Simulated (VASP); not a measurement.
# C (Fmmm) in VASP: further runs, part 2 of 3

VASP 6.6.1. Earlier steps stand in the parts before.

**4. Single point, LDA (biaxial strain in the a-b plane: -1.0 %)**

INCAR

```
SYSTEM = C
PREC     = Accurate       ! precision mode
ENCUT    = 520            ! plane-wave cutoff, eV
EDIFF    = 1E-6           ! SCF threshold, eV
ISMEAR   = 0              ! smearing method
SIGMA    = 0.1            ! smearing width, eV
LREAL    = .FALSE.        ! projectors in reciprocal space
LASPH    = .TRUE.         ! aspherical terms in the spheres
NELM     = 100            ! most SCF steps
ALGO     = Normal         ! electronic algorithm
ISIF     = 2              ! what is computed and relaxed
LWAVE    = .FALSE.        ! write WAVECAR
LCHARG   = .TRUE.         ! write CHGCAR
LELF     = .TRUE.         ! ELF
LVHAR    = .TRUE.       
NBANDS   = 26             ! bands
```

KPOINTS

```
regular mesh
0
G
  14 8 6
  0 0 0
```

POSCAR

```
C
1.0
    2.4210942156      0.0000000000      0.0000000000
    0.0000000000      4.1911382240      0.0000000000
    0.0000000000      0.0000000000      6.7757333645
C
8
Direct
    0.5000000000      0.6666982402      0.5000000000
    0.0000000000      0.8333017598      0.5000000000
    0.5000000000      0.1666982402      0.0000000000
    0.0000000000      0.3333017598      0.0000000000
    0.0000000000      0.6666982402      0.0000000000
    0.5000000000      0.8333017598      0.0000000000
    0.0000000000      0.1666982402      0.5000000000
    0.5000000000      0.3333017598      0.5000000000
```

Potentials or basis: VASP PAW LDA potentials, release 64 (C).

Command:

```console
$ cat potpaw_LDA.64/C/POTCAR > POTCAR
$ mpirun -np 1 vasp_std > vasp.out
```

OUTCAR:

```text
SYSTEM = C
   PREC = Accurate
   ENCUT = 520
   EDIFF = 1E-6
   ISMEAR = 0
   LREAL = .FALSE.
   LASPH = .TRUE.
   NELM = 100
   ISIF = 2

 ion  position               nearest neighbor table
   1  0.500  0.667  0.500-   8 1.40   2 1.40   2 1.40
   2  0.000  0.833  0.500-   7 1.40   1 1.40   1 1.40
   3  0.500  0.167  0.000-   6 1.40   4 1.40   4 1.40
   4  0.000  0.333  0.000-   5 1.40   3 1.40   3 1.40
   5  0.000  0.667  0.000-   4 1.40   6 1.40   6 1.40
   6  0.500  0.833  0.000-   3 1.40   5 1.40   5 1.40
   7  0.000  0.167  0.500-   2 1.40   8 1.40   8 1.40
   8  0.500  0.333  0.500-   1 1.40   7 1.40   7 1.40

  LATTYP: Found a simple orthorhombic cell.
 ALAT       =     2.4210942156
 B/A-ratio  =     1.7310925767
 C/A-ratio  =     2.7986244074

  Lattice vectors:

 A1 = (   2.4210942156,   0.0000000000,   0.0000000000)
 A2 = (   0.0000000000,   4.1911382240,   0.0000000000)
 A3 = (   0.0000000000,   0.0000000000,   6.7757333645)

Analysis of symmetry for initial positions (statically):
=====================================================================
 Subroutine PRICEL returns following result:

  LATTYP: Found a face centered orthorhombic cell.
 ALAT       =     2.4210942156
 B/A-ratio  =     1.7310925767
 C/A-ratio  =     2.7986244074

  Lattice vectors:

 A1 = (  -0.0000000000,  -2.0955691120,  -3.3878666822)
 A2 = (   1.2105471078,   0.0000000000,  -3.3878666822)
 A3 = (   1.2105471078,  -2.0955691120,   0.0000000000)

   4 primitive cells build up your supercell.

 Routine SETGRP: Setting up the symmetry group for a
 simple orthorhombic supercell.

 Subroutine GETGRP returns: Found  8 space group operations
 (whereof  8 operations were pure point group operations)
 out of a pool of  8 trial point group operations.

The static configuration has the point symmetry D_2h.

Analysis of symmetry for dynamics (positions and initial velocities):
=====================================================================
 Subroutine PRICEL returns following result:

  LATTYP: Found a face centered orthorhombic cell.
 ALAT       =     2.4210942156
 B/A-ratio  =     1.7310925767
 C/A-ratio  =     2.7986244074

  Lattice vectors:

 A1 = (  -0.0000000000,  -2.0955691120,  -3.3878666822)
 A2 = (   1.2105471078,   0.0000000000,  -3.3878666822)
 A3 = (   1.2105471078,  -2.0955691120,   0.0000000000)

   4 primitive cells build up your supercell.

 Routine SETGRP: Setting up the symmetry group for a
 simple orthorhombic supercell.

 Subroutine GETGRP returns: Found  8 space group operations
 (whereof  8 operations were pure point group operations)
 out of a pool of  8 trial point group operations.

The dynamic configuration has the point symmetry D_2h.

 Subroutine INISYM returns: Found  8 space group operations
 (whereof  8 operations are pure point group operations),
 and found     4 'primitive' translations

----------------------------------------------------------------------------------------

                                     Primitive cell

  volume of cell :      17.1886

  direct lattice vectors                    reciprocal lattice vectors
[... 37 lines left out ...]
 Subroutine IBZKPT returns following result:
 ===========================================

 Found    160 irreducible k-points:

 Following reciprocal coordinates:
            Coordinates               Weight
  0.000000  0.000000  0.000000      1.000000
  0.071429  0.000000  0.000000      2.000000
  0.142857  0.000000  0.000000      2.000000
  0.214286  0.000000  0.000000      2.000000
  0.285714  0.000000  0.000000      2.000000
  0.357143  0.000000  0.000000      2.000000
[... 16 lines left out ...]
  0.428571  0.250000  0.000000      4.000000
  0.500000  0.250000  0.000000      2.000000
 [... further k-points ...]
   k-points           NKPTS =    160   k-points in BZ     NKDIM =    160   number of bands    NBANDS=     26
   number of dos      NEDOS =    301   number of ions     NIONS =      8
   total plane-waves  NPLWV =  28800
   dimension x,y,z NGX =    18 NGY =   32 NGZ =   50
   dimension x,y,z NGXF=    36 NGYF=   64 NGZF=  100
   ions per type =               8
   NGX,Y,Z   is equivalent  to a cutoff of  12.36, 12.69, 12.27 a.u.
   NGXF,Y,Z  is equivalent  to a cutoff of  24.72, 25.39, 24.54 a.u.
 SYSTEM =  C
   PREC   = accura    normal or accurate (medium, high low for compatibility)
   ISTART =      0    job   : 0-new  1-cont  2-samecut
   ICHARG =      2    charge: 1-file 2-atom 10-const
   ISPIN  =      1    spin polarized calculation?
   LNONCOLLINEAR =      F non collinear calculations
   LSORBIT =      F    spin-orbit coupling
   LASPH  =      T    aspherical Exc in radial PAW
   ENCUT  =  520.0 eV  38.22 Ry    6.18 a.u.   4.50  7.79 12.60*2*pi/ulx,y,z
   NELM   =    100;   NELMIN=  2; NELMDL= -5     # of ELM steps
   EDIFF  = 0.1E-05   stopping-criterion for ELM
   LREAL  =      F    real-space projection
   EDIFFG = 0.1E-04   stopping-criterion for IOM
   NSW    =      0    number of steps for IOM
   IBRION =     -1    ionic relax: 0-MD 1-quasi-New 2-CG
   NFREE  =      0    steps in history (QN), initial steepest desc. (CG)
   ISIF   =      2    stress and relaxation
   ISYM   =      2    0-nonsym 1-usesym 2-fastsym
   POTIM  = 0.5000    time-step for ionic-motion
   TEBEG  =    0.0;   TEEND  =   0.0 temperature during run
   PSTRESS=    0.0 pullay stress
   NELECT =      32.0000    total number of electrons
   NUPDOWN=      -1.0000    fix difference up-down
   EMIN   =  10.00;   EMAX   =-10.00  energy-range for DOS
   EFERMI =   0.00;   METHOD = LEGACY
   ISMEAR =     0;   SIGMA  =   0.10  broadening in eV -4-tet -1-fermi 0-gaus
   EFERMI_NEDOS =   21; number of points for ismear=-14 and -15
   IALGO  =     38    algorithm
   IMIX   =      4    mixing-type and parameters
     AMIX     =   0.40;   BMIX     =  1.00
     AMIX_MAG =   1.60;   BMIX_MAG =  1.00
  volume/ion in A,a.u.               =       8.59        58.00
  Fermi-wavevector in a.u.,A,eV,Ry     =   1.268698  2.397491 21.899855  1.609594
  Thomas-Fermi vector in A             =   2.401779
   LORBIT       =      0    0 simple, 1 ext, 2 COOP (PROOUT), +10 PAW based schemes
   GGA     = CA    functional components
   LHFCALC =     F    Hartree Fock is set to
   AEXX    =    0.0000 exact exchange contribution
   IVDW    =     0    specifies the selected vdW correction
   LEPSILON=     F    determine dielectric tensor
   LRPA    =     F    only Hartree local field effects (RPA)
 non-spin polarized calculation
 Gauss-broadening in eV      SIGMA  =   0.10
  energy-cutoff  :      520.00
  volume of cell :       68.75
 maximum number of plane-waves:      1882
   NGX =  9   NGY = 15   NGZ = 25

 number of electron      32.0000010 magnetization

 Free energy of the ion-electron system (eV)
  ---------------------------------------------------
  ext. energy  EPLUGINS =         0.00000000
  ---------------------------------------------------
  free energy    TOTEN  =       -80.80796196 eV

  energy without entropy =      -80.80689734  energy(sigma->0) =      -80.80742965

 E-fermi :   4.7420     XC(G=0): -10.7999

 val. band max:        4.7285212109   @ k =   0.3571   0.0000   0.0000
 cond. band min:       4.7515892671   @ k =   0.2857   0.0000   0.1667
 fundamental gap:      0.0230680563
 Fermi energy:         4.7419825812

 k-point     1 :       0.0000    0.0000    0.0000
  band No.  band energies     occupation
      1     -15.0586      2.00000
      2     -14.7679      2.00000
      3      -9.4838      2.00000
      4      -9.2714      2.00000
      5      -8.7552      2.00000
      6      -8.5923      2.00000
[... 685 lines left out ...]
     25      14.6416      0.00000
     26      14.6416      0.00000

 [... further k-points ...]
[... 5 lines left out ...]
  --------------------------------------------------------------------------------------
  -------------------------------------------------------------------------------------
  Total        6.3923418      6.3077247     -0.1922098      0.0000000      0.0000000      0.0000000
  in kB      148.9603164    146.9884901     -4.4790528      0.0000000      0.0000000      0.0000000
  external PRESSURE =      97.1565846 kB  Pullay stress =       0.0000000 kB

 VOLUME and BASIS-vectors are now :
 -----------------------------------------------------------------------------
  energy-cutoff  :      520.00
  volume of cell :       68.75
      direct lattice vectors                 reciprocal lattice vectors
     2.421094216  0.000000000  0.000000000     0.413036384  0.000000000  0.000000000
     0.000000000  4.191138224  0.000000000     0.000000000  0.238598669  0.000000000
     0.000000000  0.000000000  6.775733364     0.000000000  0.000000000  0.147585501

 POSITION                                       TOTAL-FORCE (eV/Angst)
 -----------------------------------------------------------------------------------
      1.21055      2.79422      3.38787         0.000000     -0.012821      0.000000
      0.00000      3.49248      3.38787         0.000000      0.012821     -0.000000
      1.21055      0.69866      0.00000         0.000000     -0.012821      0.000000
      0.00000      1.39691      0.00000        -0.000000      0.012821      0.000000
      0.00000      2.79422      0.00000         0.000000     -0.012821      0.000000
      1.21055      3.49248      0.00000        -0.000000      0.012821     -0.000000
      0.00000      0.69866      3.38787        -0.000000     -0.012821     -0.000000
      1.21055      1.39691      3.38787        -0.000000      0.012821      0.000000
 -----------------------------------------------------------------------------------
    total drift:                                0.000000      0.000000      0.000000

  FREE ENERGIE OF THE ION-ELECTRON SYSTEM (eV)
  ---------------------------------------------------
  free  energy   TOTEN  =       -80.8079619634 eV

  energy  without entropy=      -80.8068973390  energy(sigma->0) =      -80.80742965
```

It took 98 s on 1 thread of Intel Xeon 6975P-C (Granite Rapids), shared host; peak memory 0.28 GiB.

Results:

```
Free energy            : -80.8080 eV
Pressure               : 9.7 GPa
Largest force          : 0.013 eV/Å
Band gap on the k mesh : zero (bands 16 and 17 overlap by 0.16 eV)
```

Forces in eV/Å, atoms in the order of the input:
```
C    0.000 -0.013  0.000
C    0.000  0.013  0.000
C    0.000 -0.013  0.000
C    0.000  0.013  0.000
C    0.000 -0.013  0.000
C    0.000  0.013  0.000
C    0.000 -0.013  0.000
C    0.000  0.013  0.000
```

Levels at points of the mesh, in eV from the Fermi level:
| k point | band 12 | band 13 | band 14 | band 15 | band 16 | band 17 | band 18 | band 19 | band 20 | band 21 |
| --- | --- | --- | --- | --- | --- | --- | --- | --- | --- | --- |
| (0.00, 0.00, 0.00) | -2.94 | -2.92 | -2.91 | -2.91 | -1.67 | 0.96 | 2.55 | 3.64 | 7.89 | 8.28 |
| (0.50, 0.00, 0.00) | -9.08 | -3.49 | -3.49 | -2.11 | -2.11 | 2.47 | 2.47 | 3.61 | 3.61 | 9.20 |
| (0.00, 0.50, 0.00) | -5.18 | -5.06 | -5.06 | -5.02 | -5.02 | 5.52 | 5.52 | 7.32 | 7.32 | 7.94 |
| (0.50, 0.50, 0.00) | -6.46 | -2.50 | -2.50 | -2.50 | -2.50 | 1.89 | 1.89 | 1.89 | 1.89 | 8.10 |
| (0.00, 0.00, 0.50) | -2.92 | -2.91 | -2.91 | -2.41 | -2.41 | 1.67 | 1.67 | 6.22 | 6.22 | 8.08 |
| (0.50, 0.00, 0.50) | -9.13 | -2.84 | -2.84 | -2.84 | -2.84 | 3.00 | 3.00 | 3.00 | 3.00 | 10.22 |
| (0.00, 0.50, 0.50) | -6.17 | -5.04 | -5.04 | -5.04 | -5.04 | 7.48 | 7.48 | 7.48 | 7.48 | 7.97 |
| (0.50, 0.50, 0.50) | -6.46 | -2.41 | -2.41 | -2.41 | -2.41 | 1.66 | 1.66 | 1.66 | 1.66 | 8.10 |

Caveat: the cell differs from its parent crystal (biaxial strain in the a-b plane: -1.0 %); the stress differs along the axes, from -0 to 15 GPa.

[end of part 2 of 3]

The gap in the log of VASP goes by the Fermi energy; the results here count the filled bands.